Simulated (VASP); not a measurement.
# MgO (Fm-3m) in VASP: further runs

Runs on MgO. Level: PBEsol. Tasks: single point, relaxation of cell and atoms.

Everything below comes from runs of VASP 6.6.1. Logs are shortened: lines on timing, memory, paths and dates and some standing lists are left out, and cuts for length are marked.

### Step 1. The cell of the first run

The structure is cubic, space group Fm-3m (No. 225). The conventional cell has a = 4.019 Å, b = 4.019 Å, c = 4.019 Å, α = 90.00°, β = 90.00°, γ = 90.00°. Within 2.7 Å of Mg (site symmetry m-3m) lie 6 O at 2.01 Å. Within 2.7 Å of O (site symmetry m-3m) lie 6 Mg at 2.01 Å.

### Step 2. Single point, PBEsol

INCAR reads:

```
PREC     = Accurate       # precision mode
ENCUT    = 600            # plane-wave cutoff, eV
EDIFF    = 1E-6           # SCF threshold, eV
ISMEAR   = 0              # smearing method
SIGMA    = 0.01           # smearing width, eV
LREAL    = False          # projectors in reciprocal space
LASPH    = True           # aspherical terms in the spheres
NELM     = 120            # most SCF steps
ALGO     = Normal         # electronic algorithm
ISIF     = 2              # what is computed and relaxed
LWAVE    = False          # write WAVECAR
LCHARG   = False          # write CHGCAR
GGA      = PS             # functional
NBANDS   = 11             # bands
GGA_COMPAT= False
```

KPOINTS reads:

```
Automatic mesh
0
Gamma
  10 10 10
```

POSCAR reads:

```
MgO
1.0
    0.0000000000      2.0096079295      2.0096079295
    2.0096079295      0.0000000000      2.0096079295
    2.0096079295      2.0096079295      0.0000000000
Mg O
1 1
Direct
    0.0000000000      0.0000000000      0.0000000000
    0.5000000000      0.5000000000      0.5000000000
```

Potentials or basis: VASP PAW PBE potentials, release 64 (Mg, O).

Started as:

```
$ cat potpaw_PBE.64/Mg/POTCAR potpaw_PBE.64/O/POTCAR > POTCAR
$ mpirun -np 1 vasp_std > vasp.out
```

OUTCAR:

```text
PREC = Accurate
   ENCUT = 600
   EDIFF = 1E-6
   ISMEAR = 0
   LREAL = False
   LASPH = True
   NELM = 120
   ISIF = 2
   GGA = PS

 ion  position               nearest neighbor table
   1  0.000  0.000  0.000-   2 2.01   2 2.01   2 2.01   2 2.01   2 2.01   2 2.01
   2  0.500  0.500  0.500-   1 2.01   1 2.01   1 2.01   1 2.01   1 2.01   1 2.01

  LATTYP: Found a face centered cubic cell.
 ALAT       =     4.0192158590

  Lattice vectors:

 A1 = (   0.0000000000,   2.0096079295,   2.0096079295)
 A2 = (   2.0096079295,   0.0000000000,   2.0096079295)
 A3 = (   2.0096079295,   2.0096079295,   0.0000000000)

Analysis of symmetry for initial positions (statically):
=====================================================================
 Subroutine PRICEL returns:
 Original cell was already a primitive cell.

 Routine SETGRP: Setting up the symmetry group for a
 face centered cubic supercell.

 Subroutine GETGRP returns: Found 48 space group operations
 (whereof 48 operations were pure point group operations)
 out of a pool of 48 trial point group operations.

The static configuration has the point symmetry O_h .

Analysis of symmetry for dynamics (positions and initial velocities):
=====================================================================
 Subroutine PRICEL returns:
 Original cell was already a primitive cell.

 Routine SETGRP: Setting up the symmetry group for a
 face centered cubic supercell.

 Subroutine GETGRP returns: Found 48 space group operations
 (whereof 48 operations were pure point group operations)
 out of a pool of 48 trial point group operations.

The dynamic configuration has the point symmetry O_h .

 Subroutine INISYM returns: Found 48 space group operations
 (whereof 48 operations are pure point group operations),
 and found     1 'primitive' translations

----------------------------------------------------------------------------------------

                                     Primitive cell

  volume of cell :      16.2317

  direct lattice vectors                    reciprocal lattice vectors
     0.000000000  2.009607930  2.009607930    -0.248804751  0.248804751  0.248804751
     2.009607930  0.000000000  2.009607930     0.248804751 -0.248804751  0.248804751
     2.009607930  2.009607930  0.000000000     0.248804751  0.248804751 -0.248804751

  length of vectors
     2.842014789  2.842014789  2.842014789     0.430942469  0.430942469  0.430942469

  position of ions in fractional coordinates (direct lattice)
     0.000000000  0.000000000  0.000000000
     0.500000000  0.500000000  0.500000000

  ion indices of the primitive-cell ions
   primitive index   ion index
                 1           1
                 2           2

----------------------------------------------------------------------------------------

 KPOINTS: Automatic mesh

Automatic generation of k-mesh.
 Grid dimensions read from file:
 generate k-points for:   10   10   10

 Generating k-lattice:

  Cartesian coordinates                     Fractional coordinates (reciprocal lattice)
    -0.024880475  0.024880475  0.024880475     0.100000000  0.000000000  0.000000000
     0.024880475 -0.024880475  0.024880475     0.000000000  0.100000000  0.000000000
     0.024880475  0.024880475 -0.024880475     0.000000000  0.000000000  0.100000000

  Length of vectors
     0.043094247  0.043094247  0.043094247

  Shift w.r.t. Gamma in fractional coordinates (k-lattice)
     0.000000000  0.000000000  0.000000000

 Subroutine IBZKPT returns following result:
 ===========================================

 Found     47 irreducible k-points:

 Following reciprocal coordinates:
            Coordinates               Weight
  0.000000  0.000000  0.000000      1.000000
  0.100000  0.000000  0.000000      8.000000
  0.200000  0.000000  0.000000      8.000000
  0.300000  0.000000  0.000000      8.000000
  0.400000  0.000000  0.000000      8.000000
  0.500000  0.000000  0.000000      4.000000
[... 16 lines left out ...]
  0.300000  0.300000  0.000000      6.000000
  0.400000  0.300000  0.000000     24.000000
 [... further k-points ...]
   k-points           NKPTS =     47   k-points in BZ     NKDIM =     47   number of bands    NBANDS=     11
   number of dos      NEDOS =    301   number of ions     NIONS =      2
   total plane-waves  NPLWV =  13824
   dimension x,y,z NGX =    24 NGY =   24 NGZ =   24
   dimension x,y,z NGXF=    48 NGYF=   48 NGZF=   48
   ions per type =               1   1
   NGX,Y,Z   is equivalent  to a cutoff of  14.04, 14.04, 14.04 a.u.
   NGXF,Y,Z  is equivalent  to a cutoff of  28.08, 28.08, 28.08 a.u.
 SYSTEM =  unknown system
   PREC   = accura    normal or accurate (medium, high low for compatibility)
   ISTART =      0    job   : 0-new  1-cont  2-samecut
   ICHARG =      2    charge: 1-file 2-atom 10-const
   ISPIN  =      1    spin polarized calculation?
   LNONCOLLINEAR =      F non collinear calculations
   LSORBIT =      F    spin-orbit coupling
   LASPH  =      T    aspherical Exc in radial PAW
   ENCUT  =  600.0 eV  44.10 Ry    6.64 a.u.   5.68  5.68  5.68*2*pi/ulx,y,z
   NELM   =    120;   NELMIN=  2; NELMDL= -5     # of ELM steps
   EDIFF  = 0.1E-05   stopping-criterion for ELM
   LREAL  =      F    real-space projection
   EDIFFG = 0.1E-04   stopping-criterion for IOM
   NSW    =      0    number of steps for IOM
   IBRION =     -1    ionic relax: 0-MD 1-quasi-New 2-CG
   NFREE  =      0    steps in history (QN), initial steepest desc. (CG)
   ISIF   =      2    stress and relaxation
   ISYM   =      2    0-nonsym 1-usesym 2-fastsym
   POTIM  = 0.5000    time-step for ionic-motion
   TEBEG  =    0.0;   TEEND  =   0.0 temperature during run
   PSTRESS=    0.0 pullay stress
   NELECT =       8.0000    total number of electrons
   NUPDOWN=      -1.0000    fix difference up-down
   EMIN   =  10.00;   EMAX   =-10.00  energy-range for DOS
   EFERMI =   0.00;   METHOD = LEGACY
   ISMEAR =     0;   SIGMA  =   0.01  broadening in eV -4-tet -1-fermi 0-gaus
   EFERMI_NEDOS =   21; number of points for ismear=-14 and -15
   IALGO  =     38    algorithm
   IMIX   =      4    mixing-type and parameters
     AMIX     =   0.40;   BMIX     =  1.00
     AMIX_MAG =   1.60;   BMIX_MAG =  1.00
  volume/ion in A,a.u.               =       8.12        54.77
  Fermi-wavevector in a.u.,A,eV,Ry     =   1.293154  2.443706 22.752296  1.672247
  Thomas-Fermi vector in A             =   2.424817
   LORBIT       =      0    0 simple, 1 ext, 2 COOP (PROOUT), +10 PAW based schemes
   GGA     = PS    functional components
   LHFCALC =     F    Hartree Fock is set to
   AEXX    =    0.0000 exact exchange contribution
   IVDW    =     0    specifies the selected vdW correction
   LEPSILON=     F    determine dielectric tensor
   LRPA    =     F    only Hartree local field effects (RPA)
 non-spin polarized calculation
 Gauss-broadening in eV      SIGMA  =   0.01
  energy-cutoff  :      600.00
  volume of cell :       16.23
 maximum number of plane-waves:       552
   NGX = 11   NGY = 11   NGZ = 11

 number of electron       8.0000000 magnetization

 Free energy of the ion-electron system (eV)
  ---------------------------------------------------
  ext. energy  EPLUGINS =         0.00000000
  ---------------------------------------------------
  free energy    TOTEN  =       -12.31265260 eV

  energy without entropy =      -12.31265260  energy(sigma->0) =      -12.31265260

 E-fermi :   4.3637     XC(G=0): -12.0092

 val. band max:        4.2067238857   @ k =   0.0000   0.0000   0.0000
 cond. band min:      10.3272389560   @ k =   0.0000   0.0000   0.0000
 fundamental gap:      6.1205150703
 Fermi energy:         4.3636606294

 k-point     1 :       0.0000    0.0000    0.0000
  band No.  band energies     occupation
      1     -13.7927      2.00000
      2       4.2067      2.00000
      3       4.2067      2.00000
      4       4.2067      2.00000
      5      10.3272      0.00000
      6      20.6103      0.00000
      7      20.6103      0.00000
      8      20.6103      0.00000
      9      24.8411      0.00000
     10      26.8997      0.00000
     11      26.8997      0.00000

 k-point     2 :       0.1000    0.0000    0.0000
  band No.  band energies     occupation
      1     -13.6569      2.00000
      2       3.5127      2.00000
      3       4.1187      2.00000
      4       4.1187      2.00000
      5      10.9425      0.00000
      6      19.3060      0.00000
      7      20.9065      0.00000
      8      20.9065      0.00000
      9      26.3593      0.00000
     10      26.3593      0.00000
     11      26.7738      0.00000

 k-point     3 :       0.2000    0.0000    0.0000
  band No.  band energies     occupation
      1     -13.2799      2.00000
      2       2.0269      2.00000
      3       3.8965      2.00000
      4       3.8965      2.00000
      5      12.0966      0.00000
      6      17.8525      0.00000
      7      21.5775      0.00000
      8      21.5775      0.00000
      9      25.7469      0.00000
     10      25.7469      0.00000
     11      28.6155      0.00000

 k-point     4 :       0.3000    0.0000    0.0000
  band No.  band energies     occupation
      1     -12.7602      2.00000
      2       0.4743      2.00000
      3       3.6373      2.00000
      4       3.6373      2.00000
      5      12.8167      0.00000
      6      17.5090      0.00000
      7      21.9824      0.00000
      8      21.9824      0.00000
      9      26.1650      0.00000
     10      26.1650      0.00000
     11      28.1290      0.00000

 k-point     5 :       0.4000    0.0000    0.0000
  band No.  band energies     occupation
      1     -12.2814      2.00000
      2      -0.6974      2.00000
      3       3.4380      2.00000
      4       3.4380      2.00000
      5      12.9093      0.00000
      6      18.0134      0.00000
      7      21.9350      0.00000
      8      21.9350      0.00000
      9      27.4662      0.00000
     10      27.5199      0.00000
     11      27.5199      0.00000
[... 211 lines left out ...]
 k-point    21 :      -0.3000    0.2000    0.0000
  band No.  band energies     occupation
      1     -12.1856      2.00000
      2      -0.0103      2.00000
      3       2.0507      2.00000
      4       3.3709      2.00000
      5      14.5898      0.00000
      6      17.0312      0.00000
      7      19.9914      0.00000
      8      23.1294      0.00000
      9      25.6292      0.00000
     10      26.9645      0.00000
     11      31.6980      0.00000

 k-point    22 :      -0.2000    0.2000    0.0000
  band No.  band energies     occupation
      1     -12.6088      2.00000
      2       0.7071      2.00000
      3       2.6014      2.00000
      4       3.6206      2.00000
      5      13.9976      0.00000
      6      16.7001      0.00000
      7      20.8342      0.00000
      8      23.5571      0.00000
      9      23.6394      0.00000
     10      27.1117      0.00000
     11      31.4851      0.00000

 k-point    23 :       0.3000    0.3000    0.0000
  band No.  band energies     occupation
      1     -12.5049      2.00000
      2       0.6141      2.00000
      3       3.1011      2.00000
      4       3.1011      2.00000
      5      14.5489      0.00000
      6      14.6841      0.00000
      7      20.1267      0.00000
      8      23.7491      0.00000
      9      23.7491      0.00000
     10      29.8324      0.00000
     11      34.5222      0.00000

 k-point    24 :       0.4000    0.3000    0.0000
  band No.  band energies     occupation
      1     -12.1742      2.00000
      2       0.0915      2.00000
      3       2.6641      2.00000
      4       2.9268      2.00000
      5      14.3356      0.00000
      6      15.4264      0.00000
      7      19.2460      0.00000
      8      24.1549      0.00000
      9      24.3906      0.00000
     10      30.7314      0.00000
     11      34.0582      0.00000

 [... further k-points ...]

------------------------ aborting loop because EDIFF is reached ----------------------------------------

  FORCE on cell =-STRESS in cart. coord.  units (eV):
  Direction    XX          YY          ZZ          XY          YZ          ZX
  --------------------------------------------------------------------------------------
  -------------------------------------------------------------------------------------
  Total        2.9988458      2.9988458      2.9988458      0.0000000      0.0000000      0.0000000
  in kB      296.0061353    296.0061353    296.0061353      0.0000000      0.0000000      0.0000000
  external PRESSURE =     296.0061353 kB  Pullay stress =       0.0000000 kB

 VOLUME and BASIS-vectors are now :
 -----------------------------------------------------------------------------
  energy-cutoff  :      600.00
  volume of cell :       16.23
      direct lattice vectors                 reciprocal lattice vectors
     0.000000000  2.009607930  2.009607930    -0.248804751  0.248804751  0.248804751
     2.009607930  0.000000000  2.009607930     0.248804751 -0.248804751  0.248804751
     2.009607930  2.009607930  0.000000000     0.248804751  0.248804751 -0.248804751

 POSITION                                       TOTAL-FORCE (eV/Angst)
 -----------------------------------------------------------------------------------
      0.00000      0.00000      0.00000        -0.000000      0.000000      0.000000
      2.00961      2.00961      2.00961         0.000000     -0.000000      0.000000
 -----------------------------------------------------------------------------------
    total drift:                               -0.000000     -0.000000      0.000000

  FREE ENERGIE OF THE ION-ELECTRON SYSTEM (eV)
  ---------------------------------------------------
  free  energy   TOTEN  =       -12.3126526023 eV

  energy  without entropy=      -12.3126526023  energy(sigma->0) =      -12.31265260
```

It took 5.5 s on 1 thread of Intel Xeon Platinum 8375C at 2.90GHz (Ice Lake), shared host; peak memory 0.14 GiB.

Results:

```yaml
Free_energy: -12.3127 eV
Pressure: 29.6 GPa
Band_gap_on_the_k_mesh: 6.12 eV
```

Caveat: the cell stands under pressure; the PAW data sets were made with another functional, which shifts forces and pressure a little.

[end of part 1 of 2]
